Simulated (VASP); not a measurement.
**Cl: electric field gradients with PBE**

Cl:

```
CELL_PARAMETERS angstrom
2.90736 0.00000 0.00000
0.00000 2.90736 0.00000
0.00000 0.00000 2.90736
ATOMIC_POSITIONS crystal
Cl 0.00000 0.00000 0.00000
```

```
Program                : VASP 6.6.1
Task                   : electric field gradients
Functional             : PBE
Potentials or basis    : VASP PAW PBE potentials, release 64 (Cl)
Cutoff                 : 520 eV
k mesh                 : 18 × 18 × 18
Occupations            : fermi-dirac, width 0.05 eV
Spin                   : no spin polarisation
Dipole correction      : no
Further INCAR settings : ALGO = Normal; EDIFF = 1e-08; NBANDS = 10
```

The pressure is -1.5 GPa. The band gap on the k mesh is zero (an odd number of electrons rules out a gap without spin polarisation). The largest electric field gradient by atom is under 0.05 V/Å² on every atom.

Levels at points of the mesh, in eV from the Fermi level:
```csv
k point,band 1,band 2,band 3,band 4,band 5,band 6,band 7,band 8
"(0.00, 0.00, 0.00)",-15.41,-0.11,-0.11,-0.11,8.08,10.44,10.44,20.43
"(0.50, 0.00, 0.00)",-14.43,-4.63,0.43,0.43,11.54,11.92,13.08,15.15
"(0.50, 0.50, 0.00)",-13.52,-3.59,-3.59,0.91,6.89,13.49,16.48,16.48
"(0.50, 0.50, 0.50)",-12.66,-2.74,-2.74,-2.74,9.24,9.24,9.24,14.37
```

Wall time 22 s on 1 thread of Intel Xeon 8481C, with other jobs on the host, peak memory 0.16 GiB.

Caveat: an odd number of electrons without spin polarisation forces a metal; a magnetic or distorted state may lie lower.
